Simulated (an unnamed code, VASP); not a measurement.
SnO: VASP beside the unnamed code

```
Sn O
1.0
     3.36065    0.00000    0.00000
    -1.68032    2.91041    0.00000
     0.00000    0.00000    9.16618
Sn O
2 2
Direct
  0.00000 0.00000 0.99426
  0.33333 0.66667 0.49426
  0.00000 0.00000 0.38074
  0.33333 0.66667 0.88074
```

Alike in both runs: functional PBE; k mesh 12 × 12 × 4; occupations gaussian, width 0.02 eV; no spin polarisation.

The unnamed code relaxed the structure, and its values are those at the end. VASP's run is a single point on that final structure, the one shown.

|  | VASP | unnamed code |
| --- | --- | --- |
| version | VASP 6.6.1 | unnamed code |
| potentials or method | VASP PAW PBE potentials, release 64 (Sn_d, O_h) | scalar-relativistic, plane waves, PAW |
| plane-wave cutoff (eV) | 1340 | 420 |
| valence electrons in the cell | 40 | 40 |

VASP gave:

* gap on the k mesh at the Fermi level (eV): 1.42
* least direct gap on the mesh (eV): 1.68
* pressure (GPa): 0.1
* rms of the force components (eV/Å): 0.032

**Question.** Estimate the unnamed code's values.

**Answer.** gap on the k mesh at the Fermi level (eV): 1.46; least direct gap on the mesh (eV): 1.70; pressure (GPa): 0.0; rms of the force components (eV/Å): 0.000.

Cost of the runs:

- unnamed code: 57 s of wall time on 1 thread of an Arm Neoverse V2, started by `dft run input.yaml --threads 1 --pin off --max-ram 2560MiB --backend cpu --events-out ev --progress --plain --runs-dir out`.

Each run was timed once on a host shared with other jobs, which can slow it. The unnamed code's time covers its whole relaxation, of 6 steps. The unnamed code was a development build.
